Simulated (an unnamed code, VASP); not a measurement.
**Two plane-wave programs on AlN**

File INCAR:

```
  ALGO = Normal
  EDIFF = 1E-6
  ENCUT = 600
  GGA_COMPAT = False
  ISIF = 2
  ISMEAR = 0
  LASPH = True
  LCHARG = False
  LREAL = False
  LWAVE = False
  NBANDS = 16
  NELM = 120
  PREC = Accurate
  SIGMA = 0.1
```

The input KPOINTS:

```
k-points
0
Gamma
  6 6 4
```

POSCAR

```
AlN
1.0
    3.3121157418      0.0000000000      0.0000000000
   -1.6560578709      2.8683763727      0.0000000000
    0.0000000000      0.0000000000      4.1875630000
Al N
2 2
Direct
    0.3333333300      0.6666666700      0.7500000000
    0.6666666700      0.3333333300      0.2500000000
    0.3333333300      0.6666666700      0.2500000000
    0.6666666700      0.3333333300      0.7500000000
```

Input for the unnamed code:

```yaml
crystal:
  lattice:
    - [3.3121157418, 0.0, 0.0]
    - [-1.6560578709, 2.8683763727, 0.0]
    - [0.0, 0.0, 4.187563]
  atoms:
    - { symbol: Al, position: [0.33333333, 0.66666667, 0.75] }
    - { symbol: Al, position: [0.66666667, 0.33333333, 0.25] }
    - { symbol: "N", position: [0.33333333, 0.66666667, 0.25] }
    - { symbol: "N", position: [0.66666667, 0.33333333, 0.75] }
basis:
  ecutwfc: 520.0
kpoints:
  mp_grid: { grid: [6, 6, 4] }
hamiltonian:
  xc: lda
  pseudopotentials: { kind: paw, paw: { folder: soft_1 } }
scf:
  occupations: { method: gaussian, width: 0.1 }
output:
  forces: true
  stress: true
  eigenvalues: true
```

Alike in both runs: task single point; functional LDA; k mesh 6 × 6 × 4; occupations gaussian, width 0.1 eV; no spin polarisation.

|  | VASP | unnamed code |
| --- | --- | --- |
| version | VASP 6.6.1 | unnamed code |
| potentials or method | VASP PAW LDA potentials, release 64 (Al, N), cutoff 600 eV | scalar-relativistic, plane waves, PAW |
| valence electrons in the cell | 16 | 16 |

```csv
,VASP,unnamed code,unnamed code less VASP
gap on the k mesh at the Fermi level (eV),3.28,3.28,-0.009
least direct gap on the mesh (eV),3.28,3.28,-0.009
pressure (GPa),-8.3,-8.7,-0.45
"traceless stress, the component that is largest in VASP (GPa)",-0.31,-0.14,+0.174
```

LDA's correlation is that of Perdew and Zunger in VASP and of Perdew and Wang (1992) in the unnamed code.

Cost of the runs:

- unnamed code: 0.9 s of wall time on 2 threads of an Arm Neoverse N1, started by `dft run input.yaml --threads 2 --pin off --max-ram 4096MiB --backend cpu --events-out ev --progress --plain --runs-dir out`.

Each run was timed once on a shared host, so it is rough. A run may also have computed things that aren't shown. The unnamed code was a development build. These times show the scale of the cost.
